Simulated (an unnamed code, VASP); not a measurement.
**Te2Mo in VASP and in the unnamed code**

```
CELL_PARAMETERS angstrom
1.76169 1.01711 7.95262
-1.76169 1.01711 7.95262
0.00000 -2.03422 7.95262
ATOMIC_POSITIONS crystal
Mo 0.66678 0.66678 0.66678
Te 0.40765 0.40765 0.40765
Te 0.25924 0.25924 0.25924
```

Alike in both runs: task single point; functional PBE; k mesh 6 × 6 × 6; occupations gaussian, width 0.1 eV; no spin polarisation.

```csv
,VASP,unnamed code
version,VASP 6.6.1,unnamed code
potentials or method,"VASP PAW PBE potentials, release 64 (Mo_sv, Te), cutoff 520 eV","scalar-relativistic, plane waves, PAW"
valence electrons in the cell,26,46
```

```csv
,VASP,unnamed code,unnamed code less VASP
gap on the k mesh at the Fermi level (eV),1.09,1.10,+0.002
least direct gap on the mesh (eV),1.09,1.10,+0.002
pressure (GPa),3.6,3.6,-0.02
"traceless stress, the component that is largest in VASP (GPa)",1.22,1.15,-0.066
rms of the force components (eV/Å),0.344,0.337,-0.0074
```

Atom by atom the forces differ by 0.007 eV/Å (rms over components). VASP's potentials hold 26 valence electrons a cell and the unnamed code's 46, so a difference there can come from the potentials and not from the codes.

Neither program's run includes spin-orbit coupling.

Cost of the runs:

- unnamed code: 4 s of wall time on 1 thread of an Intel Xeon Platinum 8488C (Sapphire Rapids), started by `dft run input.yaml --threads 1 --pin off --max-ram 2560MiB --backend cpu --events-out ev --progress --plain --runs-dir out`.

Each run was timed once on a shared host, so it is rough. A run may also have computed things that aren't shown. The unnamed code was a development build.
